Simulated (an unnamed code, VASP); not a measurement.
## MgS: VASP beside the unnamed code

File INCAR:

```
SYSTEM = MgS
ALGO = Normal
EDIFF = 1E-6
ENCUT = 600
GGA_COMPAT = .False.
ISIF = 2
ISMEAR = 0
LASPH = .True.
LCHARG = .True.
LELF = .True.
LREAL = .False.
LVHAR = .True.
LWAVE = .False.
NBANDS = 11
NELM = 120
PREC = Accurate
SIGMA = 0.05
```

File KPOINTS:

```
k-points
0
Gamma
  8 8 8
  0 0 0
```

POSCAR

```
MgS
1.0
    0.0000000000      2.7481264454      2.7906232461
    2.7481264454      0.0000000000      2.7906232461
    2.7481264454      2.7481264454      0.0000000000
Mg S
1 1
Direct
    0.0000000000      0.0000000000      0.0000000000
    0.7500000000      0.7500000000      0.7500000000
```

Input for the unnamed code:

```yaml
crystal:
  lattice:
    - [0.0, 2.7481264454, 2.7906232461]
    - [2.7481264454, 0.0, 2.7906232461]
    - [2.7481264454, 2.7481264454, 0.0]
  atoms:
    - { symbol: Mg, position: [0.0, 0.0, 0.0] }
    - { symbol: S, position: [0.75, 0.75, 0.75] }
basis:
  ecutwfc: 420
kpoints:
  mp_grid: { grid: [8, 8, 8] }
hamiltonian:
  xc: lda
scf:
  occupations: { method: gaussian, width: 0.05 }
  initial_density: { chi_scale: 0.0 }
  convergence: { dr2_threshold: 1.0e-06 }
output:
  forces: true
  eigenvalues: true
  stress: true
```

Alike in both runs: task single point; functional LDA; k mesh 8 × 8 × 8; occupations gaussian, width 0.05 eV; no spin polarisation.

|  | VASP | unnamed code |
| --- | --- | --- |
| version | VASP 6.6.1 | unnamed code |
| potentials or method | VASP PAW LDA potentials, release 64 (Mg, S) | scalar-relativistic, plane waves, PAW |
| plane-wave cutoff (eV) | 600 | 420 |
| valence electrons in the cell | 8 | 16 |

```tsv
	VASP	unnamed code	unnamed code less VASP
gap on the k mesh at the Fermi level (eV)	3.56	3.54	-0.013
pressure (GPa)	2.2	2.5	+0.32
traceless stress, the component that is largest in VASP (GPa)	-0.18	-0.19	-0.006
```

LDA's correlation is that of Perdew and Zunger in VASP and of Perdew and Wang (1992) in the unnamed code. VASP's potentials hold 8 valence electrons a cell and the unnamed code's 16, so a difference there can come from the potentials and not from the codes. The unnamed code's warnings: force scf threshold loose, stress scf threshold loose.

Cost of the runs:

|  | VASP | unnamed code |
| --- | --- | --- |
| wall time | not given | 4.9 s |
| run on | 1 core | 1 thread |
| processor | Intel Xeon 8259CL | Arm Neoverse N1 |
| launch command | `mpirun -np 1 vasp_std > vasp.out` | `dft run input.yaml --threads 1 --pin off --max-ram 1228MiB --backend cpu --events-out ev --progress --plain --runs-dir out` |

Each time is that of a single run on a host shared with other jobs, which can slow it. A run may also have computed things that aren't shown. The unnamed code was a development build.
